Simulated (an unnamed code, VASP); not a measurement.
**Two plane-wave programs on C**

The input INCAR:

```
PREC = Accurate
ENCUT = 600
EDIFF = 1E-6
ISMEAR = 0
SIGMA = 0.05
LREAL = F
LASPH = T
NELM = 120
ALGO = Normal
ISIF = 2
LWAVE = F
LCHARG = F
GGA = PS
NBANDS = 11
GGA_COMPAT = F
```

The input KPOINTS:

```
regular mesh
0
Gamma
  14 14 14
```

The input POSCAR:

```
C
1.0
    0.0000000000      2.0926875483      3.4586900833
    1.2081900843      0.0000000000      3.4586900833
    1.2081900843      2.0926875483      0.0000000000
C
2
Direct
    0.1666700000      0.8333300000      0.1666700000
    0.8333300000      0.1666700000      0.8333300000
```

Input for the unnamed code:

```yaml
crystal:
  lattice:
    - [0.0, 2.0926875483, 3.4586900833]
    - [1.2081900843, 0.0, 3.4586900833]
    - [1.2081900843, 2.0926875483, 0.0]
  atoms:
    - { symbol: C, position: [0.16667, 0.83333, 0.16667] }
    - { symbol: C, position: [0.83333, 0.16667, 0.83333] }
basis:
  ecutwfc: "550 eV"
kpoints:
  mp_grid: { grid: [14, 14, 14] }
hamiltonian:
  xc: pbesol
scf:
  occupations: { method: gaussian, width: 0.05 }
  n_extra_bands: 32
output:
  forces: true
  eigenvalues: true
  stress: true
```

Alike in both runs: task single point; functional PBEsol; k mesh 14 × 14 × 14; occupations gaussian, width 0.05 eV; no spin polarisation.

|  | VASP | unnamed code |
| --- | --- | --- |
| version | VASP 6.6.1 | unnamed code |
| potentials or method | VASP PAW PBE potentials, release 64 (C) | scalar-relativistic, plane waves, PAW |
| plane-wave cutoff (eV) | 600 | 550 |
| valence electrons in the cell | 8 | 8 |

VASP gave:

```
gap on the k mesh at the Fermi level (eV)                     : 0.54
pressure (GPa)                                                : 15.8
traceless stress, the component that is largest in VASP (GPa) : -15.26
rms of the force components (eV/Å)                            : 0.013
```

Question: Estimate the unnamed code's values.

Answer: gap on the k mesh at the Fermi level (eV): 0.54; pressure (GPa): 15.5; traceless stress, the component that is largest in VASP (GPa): -14.65; rms of the force components (eV/Å): 0.013.

VASP's potentials were made for PBE, not for PBEsol. Atom by atom the forces differ by 0.000 eV/Å (rms over components). With one functional, cell and mesh, what is left measures potentials, basis and numerics.

Run times:

- unnamed code: 28 s of wall time on 1 thread of an Intel Xeon at 2.5 GHz (Skylake/Cascade Lake), started by `dft run input.yaml --threads 1 --pin off --max-ram 2560MiB --backend cpu --events-out ev --progress --plain --runs-dir out`.

Each time is that of a single run on a shared host, so it is rough. A run may also have computed things that aren't shown. The unnamed code was a development build.
